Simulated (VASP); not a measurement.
Sb2Se5:

```
CELL_PARAMETERS angstrom
6.85916 0.00000 0.00000
-3.42958 5.94020 0.00000
0.00000 0.00000 5.12471
ATOMIC_POSITIONS crystal
Sb 0.33333 0.66667 0.50000
Sb 0.66667 0.33333 0.50000
Se 0.50000 0.00000 0.50000
Se 0.00000 0.50000 0.50000
Se 0.50000 0.50000 0.50000
Se 0.00000 0.00000 0.80312
Se 0.00000 0.00000 0.19688
```

The cell was generated, and may not be a known phase.

* Program: VASP 6.6.1
* Task: relaxation of cell and atoms
* Functional: PBE
* Potentials or basis: VASP PAW PBE potentials, release 64 (Sb, Se)
* Cutoff: 500 eV
* k mesh: 2 × 2 × 3
* Occupations: gaussian, width 0.15 eV
* Spin: no spin polarisation

At the start: pressure 65.2 GPa; volume 29.83 Å³/atom.

Where does the relaxation end?

Over 19 steps the energy falls by 3582.5 meV/atom and the volume is 48.48 Å³/atom (+62.5 %); space group P6/mmm (No. 191, to 0.1 Å) before and after.

Step by step:
| step | energy change (eV) | largest force (eV/Å) | pressure (GPa) | volume (Å³) |
| --- | --- | --- | --- | --- |
| 1 | 0.0000 | 6.5316 | 65.20 | 208.81 |
| 2 | -14.7904 | 0.9001 | -3.23 | 764.12 |
| 3 | -16.8375 | 0.1443 | -3.62 | 674.33 |
| 4 | -18.7854 | 0.5206 | -3.98 | 600.01 |
| 5 | -24.8295 | 1.1364 | -1.17 | 376.33 |
| 6 | -24.7948 | 0.9197 | 0.54 | 356.40 |
| 7 | -24.8495 | 1.0762 | -0.67 | 369.72 |
| 8 | -24.8479 | 1.0378 | -0.36 | 366.01 |
| 9 | -24.9669 | 1.0604 | 0.25 | 357.34 |
| 10 | -24.9790 | 0.4339 | 0.07 | 359.23 |
| 11 | -25.0001 | 0.3050 | -0.24 | 359.66 |
| 12 | -25.0137 | 0.1338 | -0.76 | 360.42 |
| 13 | -25.0240 | 0.1352 | -0.73 | 358.26 |
| 14 | -25.0494 | 0.1670 | -0.58 | 351.77 |
| 15 | -25.0535 | 0.2394 | -0.05 | 338.87 |
| 16 | -25.0616 | 0.2265 | -0.37 | 345.45 |
| 17 | -25.0621 | 0.2353 | -0.30 | 343.86 |
| 18 | -25.0744 | 0.1367 | -0.10 | 341.33 |
| 19 | -25.0775 | 0.0722 | 0.06 | 339.36 |

Final structure:
```
Sb Se
1.0
     9.00604    0.00000    0.00000
    -4.50302    7.79946    0.00000
     0.00000    0.00000    4.83122
Sb Se
2 5
Direct
  0.33333 0.66667 0.50000
  0.66667 0.33333 0.50000
  0.50000 0.00000 0.50000
  0.00000 0.50000 0.50000
  0.50000 0.50000 0.50000
  0.00000 0.00000 0.76072
  0.00000 0.00000 0.23928
```

Caveat: the k points lie up to 0.43 Å⁻¹ apart in the final cell, too coarse for converged energies and pressures of a metal; the volume moved by over 15 % at a fixed basis, so the end points are rough; the relaxation stopped at a loose force limit of 0.08 eV/Å, so its end isn't a converged minimum.

Time and hardware: the PBE cell relaxation behind this (7 atoms in its input) took 8.6 min on one MPI rank of Intel Xeon (Emerald Rapids). Command: `mpirun -np 1 vasp_std > vasp.out`. The host was shared, so the time is rough.
